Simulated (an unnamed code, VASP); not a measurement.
**ZrTi2C3 in VASP and in the unnamed code**

```
CELL_PARAMETERS angstrom
-1.58780 1.58780 6.68661
1.58780 -1.58780 6.68661
1.58780 1.58780 -6.68661
ATOMIC_POSITIONS crystal
Zr 0.00000 0.00000 0.00000
Ti 0.67046 0.67046 0.00000
Ti 0.32954 0.32954 0.00000
C 0.82791 0.82791 0.00000
C 0.50000 0.50000 0.00000
C 0.17209 0.17209 0.00000
```

Alike in both runs: task single point; functional PBE; k mesh 8 × 8 × 8; occupations gaussian, width 0.1 eV; no spin polarisation.

```csv
,VASP,unnamed code
version,VASP 6.6.1,unnamed code
potentials or method,"VASP PAW PBE potentials, release 64 (Zr_sv, Ti_sv, C)","scalar-relativistic, plane waves, PAW"
plane-wave cutoff (eV),520,420
valence electrons in the cell,48,48
```

The unnamed code gave:

```
gap on the k mesh at the Fermi level (eV)                     : none
pressure (GPa)                                                : 0.0
traceless stress, the component that is largest in VASP (GPa) : -0.10
rms of the force components (eV/Å)                            : 0.004
```

Question: What did VASP give for the same quantities?

Answer: gap on the k mesh at the Fermi level (eV): none; pressure (GPa): 0.2; traceless stress, the component that is largest in VASP (GPa): -0.07; rms of the force components (eV/Å): 0.003.

Atom by atom the forces differ by 0.002 eV/Å (rms over components). A gap of «none» marks a metal or a gap that the smearing closes.

Run times:

- unnamed code: 1.1 s of wall time on 4 threads of an Intel Xeon 6975P-C (Granite Rapids), started by `dft run input.yaml --threads 4 --pin off --max-ram 8192MiB --backend cpu --events-out ev --progress --plain --runs-dir out`.

Each run was timed once on a shared host, so it is rough. A time includes anything else that the run computed. The unnamed code was a development build. These times show the scale of the cost.
